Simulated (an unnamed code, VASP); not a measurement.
Ge in VASP and in the unnamed code

```
Ge
1.0
     1.99848   -3.46148    0.00000
     0.00000    0.00000   -6.59637
    11.99090    6.92295    0.00000
Ge
16
Direct
  0.00000 0.93709 0.16667
  0.50000 0.93709 0.41667
  0.00000 0.93709 0.66667
  0.50000 0.93709 0.91667
  0.50000 0.43709 0.08333
  0.00000 0.43709 0.33333
  0.50000 0.43709 0.58333
  0.00000 0.43709 0.83333
  0.00000 0.56291 0.16667
  0.50000 0.56291 0.41667
  0.00000 0.56291 0.66667
  0.50000 0.56291 0.91667
  0.50000 0.06291 0.08333
  0.00000 0.06291 0.33333
  0.50000 0.06291 0.58333
  0.00000 0.06291 0.83333
```

Alike in both runs: task single point; functional PBEsol; k mesh 12 × 7 × 4; occupations gaussian, width 0.15 eV; no spin polarisation.

|  | VASP | unnamed code |
| --- | --- | --- |
| version | VASP 6.6.1 | unnamed code |
| potentials or method | VASP PAW PBE potentials, release 64 (Ge_d) | scalar-relativistic, plane waves, PAW |
| plane-wave cutoff (eV) | 520 | 420 |
| valence electrons in the cell | 224 | 224 |

```tsv
	VASP	unnamed code	unnamed code less VASP
gap on the k mesh at the Fermi level (eV)	none	none	-
pressure (GPa)	-0.1	0.0	+0.07
rms of the force components (eV/Å)	0.004	0.003	-0.0008
```

VASP's potentials were made for PBE, not for PBEsol. Atom by atom the forces differ by 0.001 eV/Å (rms over components). A gap of «none» marks a metal or a gap that the smearing closes.

Time and hardware:

|  | VASP | unnamed code |
| --- | --- | --- |
| wall time | not given | 100 s |
| run on | 4 cores (one MPI rank each) | 2 threads |
| processor | Intel Xeon 6975P-C (Granite Rapids) | virtual AMD Turin (Zen 5) |
| launch command | `mpirun -np 4 vasp_std > vasp.out` | `dft run input.yaml --threads 2 --pin off --max-ram 5120MiB --backend cpu --events-out ev --progress --plain --runs-dir out` |

Each time is that of a single run on a shared host, so it is rough. A run may also have computed things that aren't shown. The unnamed code was a development build. These times show the scale of the cost.
